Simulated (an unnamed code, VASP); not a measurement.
# Two plane-wave programs on Pd

INCAR

```
ALGO = Normal
EDIFF = 1E-6
ENCUT = 630
GGA = CA
GGA_COMPAT = False
ISIF = 2
ISMEAR = -1
LASPH = True
LCHARG = True
LELF = True
LREAL = False
LVHAR = True
LWAVE = False
NBANDS = 25
NELM = 120
PREC = Accurate
SIGMA = 0.05
```

File KPOINTS:

```
k-points
0
Gamma
  12 12 7
```

Contents of POSCAR:

```
Pd
1.0
    2.7983685316      0.0000000000      0.0000000000
   -1.3991842658      2.4234582375      0.0000000000
    0.0000000000      0.0000000000      4.5333570212
Pd
2
Direct
    0.2333333333      0.6166666667      0.1750000000
    0.7666666667      0.3833333333      0.8250000000
```

Input for the unnamed code:

```yaml
crystal:
  lattice:
    - [2.7983685316, 0.0, 0.0]
    - [-1.3991842658, 2.4234582375, 0.0]
    - [0.0, 0.0, 4.5333570212]
  atoms:
    - { symbol: Pd, position: [0.2333333333, 0.6166666667, 0.175] }
    - { symbol: Pd, position: [0.7666666667, 0.3833333333, 0.825] }
kpoints:
  mp_grid: { grid: [12, 12, 7] }
scf:
  occupations: { method: fermi_dirac, width: 0.05 }
  mixing: { algorithm: broyden, beta: 0.2 }
hamiltonian:
  xc: lda
  pseudopotentials: { kind: paw }
output:
  forces: true
  stress: true
  eigenvalues: true
basis:
  ecutwfc: "700 eV"
```

Alike in both runs: task single point; functional LDA; k mesh 12 × 12 × 7; occupations fermi-dirac, width 0.05 eV; no spin polarisation.

```csv
,VASP,unnamed code
version,VASP 6.6.1,unnamed code
potentials or method,"VASP PAW LDA potentials, release 64 (Pd_sv_GW)","PAW with the unnamed code's default frozen-core files, scalar-relativistic"
plane-wave cutoff (eV),630,700
valence electrons in the cell,36,36
```

```csv
,VASP,unnamed code,unnamed code less VASP
gap on the k mesh at the Fermi level (eV),none,none,-
rms of the force components (eV/Å),10.302,10.144,-0.1573
```

LDA's correlation is that of Perdew and Zunger in VASP and of Perdew and Wang (1992) in the unnamed code. Atom by atom the forces differ by 0.157 eV/Å (rms over components). A gap of «none» marks a metal or a gap that the smearing closes.

How long it took:

- unnamed code: 8.1 s of wall time on 1 thread of an Intel Xeon 6975P-C (Granite Rapids), started by `dft run input.yaml --threads 1 --pin off --max-ram 2048MiB --backend cpu --events-out ev --progress --plain --runs-dir out`.

Each time is that of a single run on a shared host, so it is rough. A run may also have computed things that aren't shown. The unnamed code was a development build. These times show the scale of the cost.
